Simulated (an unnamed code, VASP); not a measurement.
## One calculation of Au, two programs

```xyz
1
Lattice="-1.6054 1.6054 1.7660 1.6054 -1.6054 1.7660 1.6054 1.6054 -1.7660" Properties=species:S:1:pos:R:3 pbc="T T T"
Au    0.0000    0.0000    0.0000
```

Alike in both runs: task single point; functional PBEsol; k mesh 22 × 22 × 22; occupations gaussian, width 0.15 eV; no spin polarisation.

|  | VASP | unnamed code |
| --- | --- | --- |
| version | VASP 6.6.1 | unnamed code |
| potentials or method | VASP PAW PBE potentials, release 64 (Au) | scalar-relativistic, plane waves, PAW |
| plane-wave cutoff (eV) | 520 | 420 |
| valence electrons in the cell | 11 | 19 |

|  | VASP | unnamed code | unnamed code less VASP |
| --- | --- | --- | --- |
| gap on the k mesh at the Fermi level (eV) | none | none | - |
| pressure (GPa) | -9.5 | -9.4 | +0.16 |
| traceless stress, the component that is largest in VASP (GPa) | 0.50 | 0.49 | -0.010 |

VASP's potentials were made for PBE, not for PBEsol. A gap of «none» marks a metal or a gap that the smearing closes. The functional is the same, so the differences come from potentials, cutoffs and numerics. VASP's potentials hold 11 valence electrons a cell and the unnamed code's 19, so a difference there can come from the potentials and not from the codes.

Spin-orbit coupling is off throughout.

Time and hardware:

|  | VASP | unnamed code |
| --- | --- | --- |
| wall time | not given | 19 s |
| run on | 1 core | 1 thread |
| processor | Intel Xeon 8259CL | Intel Xeon at 2.5 GHz (Skylake/Cascade Lake) |
| launch command | `mpirun -np 1 vasp_std > vasp.out` | `dft run input.yaml --threads 1 --pin off --max-ram 2560MiB --backend cpu --events-out ev --progress --plain --runs-dir out` |

Each run was timed once on a shared host, so it is rough. A run may also have computed things that aren't shown. The unnamed code was a development build.
